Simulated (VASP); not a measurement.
Wanted: the native input for a VASP 6.6.1 run.

* Task: single point
* Functional: r2SCAN
* Potentials or basis: VASP PAW PBE potentials, release 64 (B, P)
* Cutoff: 550 eV
* k mesh: 10 × 10 × 10
* Occupations: gaussian, width 0.01 eV
* Spin: no spin polarisation
* Dipole correction: no
* Further INCAR settings: ALGO = Normal; EDIFF = 1e-06; NBANDS = 11

BP:

```
B P
1.0
     0.00000    2.28995    2.28995
     2.28995    0.00000    2.28995
     2.28995    2.28995    0.00000
B P
1 1
Direct
  0.00000 0.00000 0.00000
  0.25000 0.25000 0.25000
```

These files were run (other wordings do the same):

POSCAR

```
BP
1.0
    0.0000000000      2.2899519552      2.2899519552
    2.2899519552      0.0000000000      2.2899519552
    2.2899519552      2.2899519552      0.0000000000
B P
1 1
Direct
    0.0000000000      0.0000000000      0.0000000000
    0.2500000000      0.2500000000      0.2500000000
```

INCAR.step1

```
  ALGO = Normal
  EDIFF = 1E-5
  ENCUT = 550
  GGA = PE
  GGA_COMPAT = F
  ISMEAR = 0
  LASPH = T
  LCHARG = F
  LREAL = F
  LWAVE = T
  NBANDS = 11
  NELM = 120
  PREC = Accurate
  SIGMA = 0.01
```

INCAR.step2

```
  ALGO = Normal
  EDIFF = 1E-6
  ENCUT = 550
  GGA_COMPAT = F
  ISIF = 2
  ISMEAR = 0
  ISTART = 1
  LASPH = T
  LCHARG = F
  LMIXTAU = T
  LREAL = F
  LWAVE = F
  METAGGA = R2SCAN
  NBANDS = 11
  NELM = 120
  PREC = Accurate
  SIGMA = 0.01
```

KPOINTS

```
k-points
0
Gamma
  10 10 10
```

Potentials or basis: VASP PAW PBE potentials, release 64 (B, P).

Command:

```bash
$ cat potpaw_PBE.64/B/POTCAR potpaw_PBE.64/P/POTCAR > POTCAR
$ cp INCAR.step1 INCAR
$ mpirun -np 1 vasp_std > vasp.out
$ cp INCAR.step2 INCAR
$ mpirun -np 1 vasp_std > vasp.out
```

It gave:

```json
{
  "Pressure": "-5.1 GPa",
  "Band gap on the k mesh": "1.48 eV (least direct gap 3.60 eV)"
}
```

Caveat: the cell stands under tension; the PAW data sets were made with another functional, which shifts forces and pressure a little.

Wall time 100 s on 1 thread of Intel Xeon 8481C (shared host), peak memory 0.16 GiB.
